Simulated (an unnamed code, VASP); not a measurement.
# One calculation of NaH, two programs

```
Na H
1.0
     0.07453    2.59692    2.59692
     2.59692    0.07453    2.59692
     2.59692    2.59692    0.07453
Na H
1 1
Direct
  0.00291 0.00291 0.00291
  0.24709 0.24709 0.24709
```

Change from the starting cell: epitaxial_111 strain -2.9%.

Alike in both runs: task single point; functional PBE; k mesh 8 × 8 × 8; occupations fermi-dirac, width 0.02 eV; no spin polarisation.

```csv
,VASP,unnamed code
version,VASP 6.6.1,unnamed code
potentials or method,"VASP PAW PBE potentials, release 64 (Na_pv, H)","plane waves, PAW"
plane-wave cutoff (eV),520,420
valence electrons in the cell,8,10
```

The unnamed code gave:

* gap on the k mesh at the Fermi level (eV): 3.44
* pressure (GPa): 1.1
* traceless stress, the component that is largest in VASP (GPa): -0.42

Q: Estimate VASP's values.

A: gap on the k mesh at the Fermi level (eV): 3.43; pressure (GPa): 1.1; traceless stress, the component that is largest in VASP (GPa): -0.42.

VASP's potentials hold 8 valence electrons a cell and the unnamed code's 10, so a difference there can come from the potentials and not from the codes.

Cost of the runs:

|  | VASP | unnamed code |
| --- | --- | --- |
| wall time | not given | 1.5 s |
| run on | 1 core | 4 threads |
| processor | Intel Xeon Platinum 8488C (Sapphire Rapids) | not recorded |
| launch command | `mpirun -np 1 vasp_std > vasp.out` | `dft run input.yaml --threads 4 --pin off --max-ram 3686MiB --backend cpu --events-out ev --progress --plain --runs-dir out` |

Each run was timed once on a shared host, so it is rough. A run may also have computed things that aren't shown. The unnamed code was a development build.
